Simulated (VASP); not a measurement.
# Ti3Si: relaxation of cell and atoms with BLYP+D3(BJ)

The system is Ti3Si.

```xyz
4
Lattice="0.0000 3.1444 3.1444 3.1444 0.0000 3.1444 3.1444 3.1444 0.0000" Properties=species:S:1:pos:R:3 pbc="T T T"
Ti    4.7165    4.7165    4.7165
Ti    1.5722    1.5722    1.5722
Ti    0.0000    0.0000    0.0000
Si    3.1444    3.1444    3.1444
```

- Program: VASP 6.6.1
- Task: relaxation of cell and atoms
- Functional: BLYP
- Dispersion: D3(BJ)
- Potentials or basis: VASP PAW PBE potentials, release 64 (Ti_sv, Si)
- Cutoff: 500 eV
- k mesh: 6 × 6 × 6
- Occupations: fermi-dirac, width 0.1 eV
- Spin: no spin polarisation
- Dipole correction: no
- Further INCAR settings: ALGO = Normal; EDIFF = 1e-07; IBRION = 2; EDIFFG = -0.03; NSW = 50; ISIF = 3

| Property | Result |
| --- | --- |
| Relaxed volume | 14.25 Å³/atom |
| Relaxed cell | a = 4.320 Å, b = 4.320 Å, c = 4.320 Å, α = 60.00°, β = 60.00°, γ = 60.00° |
| Space group after relaxing (to 0.1 Å) | Fm-3m (No. 225) |
| Energy gained by relaxing | 48.2 meV/atom |
| Ionic steps | 3 |
| Pressure after relaxing | -0.1 GPa |
| Band gap on the k mesh | zero (bands 20 and 21 overlap by 0.41 eV) |
| Dispersion energy per atom | -1.531 eV |

The path:
```csv
step,energy change (eV),largest force (eV/Å),pressure (GPa),volume (Å³)
1,0.0000,0.0000,-11.03,62.18
2,-0.0499,0.0000,12.33,53.03
3,-0.1927,0.0000,-0.13,57.02
```

Final structure:
```
Ti Si
1.0
     0.00000    3.05484    3.05484
     3.05484    0.00000    3.05484
     3.05484    3.05484    0.00000
Ti Si
3 1
Cartesian
  4.5823 4.5823 4.5823
  1.5274 1.5274 1.5274
  0.0000 0.0000 0.0000
  3.0548 3.0548 3.0548
```

Levels at points of the mesh, in eV from the Fermi level:
| k point | band 18 | band 19 | band 20 | band 21 | band 22 | band 23 |
| --- | --- | --- | --- | --- | --- | --- |
| (0.00, 0.00, 0.00) | -2.24 | 0.00 | 0.00 | 0.00 | 2.48 | 2.48 |
| (0.50, 0.00, 0.00) | -0.54 | -0.54 | -0.13 | -0.13 | 0.84 | 0.94 |
| (0.50, 0.50, 0.00) | -1.83 | -0.40 | -0.33 | -0.33 | 1.11 | 1.45 |

It took 3.1 min on 1 thread of Intel Xeon 8481C, on a shared host, peak memory 0.2 GiB.

Caveat: the dispersion term is far too large for a dense solid, which distorts pressure and volume; the PAW data sets were made with another functional, which shifts forces and pressure a little.
